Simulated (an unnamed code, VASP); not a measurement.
## Two plane-wave programs on NaIr3

```xyz
4
Lattice="4.0489 0.0000 0.0000 0.0000 4.0489 0.0000 0.0000 0.0000 4.0489" Properties=species:S:1:pos:R:3 pbc="T T T"
Ir    0.0000    2.0244    2.0244
Ir    2.0244    0.0000    2.0244
Ir    2.0244    2.0244    0.0000
Na    0.0000    0.0000    0.0000
```

Alike in both runs: functional r2SCAN; k mesh 6 × 6 × 6; occupations gaussian, width 0.0112 eV; no spin polarisation.

The unnamed code relaxed the structure, and its values are those at the end. VASP's run is a single point on that final structure, the one shown.

```csv
,VASP,unnamed code
version,VASP 6.6.1,unnamed code
potentials or method,"VASP PAW PBE potentials, release 64 (Ir, Na_pv), cutoff 520 eV",PAW plane waves
valence electrons in the cell,34,60
```

|  | VASP | unnamed code | unnamed code less VASP |
| --- | --- | --- | --- |
| pressure (GPa) | -20.2 | -20.7 | -0.50 |

VASP's potentials were made for PBE, not for r2SCAN. The functional is the same, so the differences come from potentials, cutoffs and numerics. VASP's potentials hold 34 valence electrons a cell and the unnamed code's 60, so a difference there can come from the potentials and not from the codes. The unnamed code's warnings: stress scf threshold loose.

Spin-orbit coupling is off throughout.

Time and hardware:

- unnamed code: 14 s of wall time on 2 threads of an Intel Xeon Platinum 8375C (Ice Lake), started by `dft run input.yaml --threads 2 --pin off --max-ram 3584MiB --backend cpu --events-out ev --progress --plain --runs-dir out`.

Each run was timed once on a shared host, so it is rough. The unnamed code's time covers its whole relaxation. The unnamed code was a development build.
